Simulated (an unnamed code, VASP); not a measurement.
# One calculation of GaN, two programs

POSCAR

```
GaN
1.0
    4.5070012150      0.0000000000      0.0000000000
    0.0000000000      2.2535006075     -2.2535006075
    0.0000000000      9.9424823378      9.9424823378
Ga N
6 6
Direct
    0.0000000000      0.0000000000      0.6232863972
    0.5000000000      0.5000000000      0.0566520973
    0.0000000000      0.0000000000      0.1699789573
    0.5000000000      0.5000000000      0.2833058173
    0.0000000000      0.0000000000      0.3966326772
    0.5000000000      0.5000000000      0.5099595372
    0.7500000000      0.0000000000      0.2833058173
    0.2500000000      0.5000000000      0.3966326772
    0.7500000000      0.0000000000      0.5099595372
    0.2500000000      0.5000000000      0.6232863972
    0.7500000000      0.0000000000      0.0566520973
    0.2500000000      0.5000000000      0.1699789573
```

INCAR.step1

```
PREC = Accurate
ENCUT = 520
ISMEAR = 0
SIGMA = 0.05
LREAL = F
LASPH = T
NELM = 100
NBANDS = 66
GGA = PE
ALGO = Normal
EDIFF = 1E-4
LWAVE = T
LCHARG = F
```

The input INCAR.step2:

```
PREC = Accurate
ENCUT = 520
EDIFF = 1E-6
ISMEAR = 0
SIGMA = 0.05
LREAL = F
LASPH = T
NELM = 100
ALGO = Normal
ISIF = 2
LWAVE = F
LCHARG = F
METAGGA = R2SCAN
LMIXTAU = T
NBANDS = 66
ISTART = 1
```

File KPOINTS:

```
regular mesh
0
Gamma
  6 8 3
```

Input for the unnamed code:

```yaml
crystal:
  lattice:
    - [4.507001215, 0.0, 0.0]
    - [0.0, 2.2535006075, -2.2535006075]
    - [0.0, 9.9424823378, 9.9424823378]
  atoms:
    - { symbol: Ga, position: [0.0, 0.0, 0.6232863972] }
    - { symbol: Ga, position: [0.5, 0.5, 0.0566520973] }
    - { symbol: Ga, position: [0.0, 0.0, 0.1699789573] }
    - { symbol: Ga, position: [0.5, 0.5, 0.2833058173] }
    - { symbol: Ga, position: [0.0, 0.0, 0.3966326772] }
    - { symbol: Ga, position: [0.5, 0.5, 0.5099595372] }
    - { symbol: "N", position: [0.75, 0.0, 0.2833058173] }
    - { symbol: "N", position: [0.25, 0.5, 0.3966326772] }
    - { symbol: "N", position: [0.75, 0.0, 0.5099595372] }
    - { symbol: "N", position: [0.25, 0.5, 0.6232863972] }
    - { symbol: "N", position: [0.75, 0.0, 0.0566520973] }
    - { symbol: "N", position: [0.25, 0.5, 0.1699789573] }
basis:
  ecutwfc: 500
kpoints:
  mp_grid: { grid: [6, 8, 3] }
hamiltonian:
  xc: r2scan
scf:
  occupations: { method: gaussian, width: 0.05 }
output:
  forces: true
  stress: true
  eigenvalues: true
```

Alike in both runs: task single point; functional r2SCAN; k mesh 6 × 8 × 3; occupations gaussian, width 0.05 eV; no spin polarisation.

```csv
,VASP,unnamed code
version,VASP 6.6.1,unnamed code
potentials or method,"VASP PAW PBE potentials, release 64 (Ga_d, N), cutoff 520 eV","scalar-relativistic, plane waves, PAW"
valence electrons in the cell,108,108
```

|  | VASP | unnamed code | unnamed code less VASP |
| --- | --- | --- | --- |
| gap on the k mesh at the Fermi level (eV) | 1.01 | 1.03 | +0.016 |
| least direct gap on the mesh (eV) | 1.03 | 1.05 | +0.020 |
| pressure (GPa) | -3.3 | -4.0 | -0.64 |
| traceless stress, the component that is largest in VASP (GPa) | -1.85 | -1.78 | +0.065 |
| rms of the force components (eV/Å) | 0.864 | 0.878 | +0.0142 |

VASP's potentials were made for PBE, not for r2SCAN. Atom by atom the forces differ by 0.025 eV/Å (rms over components).

Time and hardware:

- unnamed code: 24 s of wall time on 2 threads of an Intel Xeon 6975P-C (Granite Rapids), started by `dft run input.yaml --threads 2 --pin off --max-ram 5120MiB --backend cpu --events-out ev --progress --plain --runs-dir out`.

Each run was timed once on a shared host, so it is rough. A run may also have computed things that aren't shown. The unnamed code was a development build.
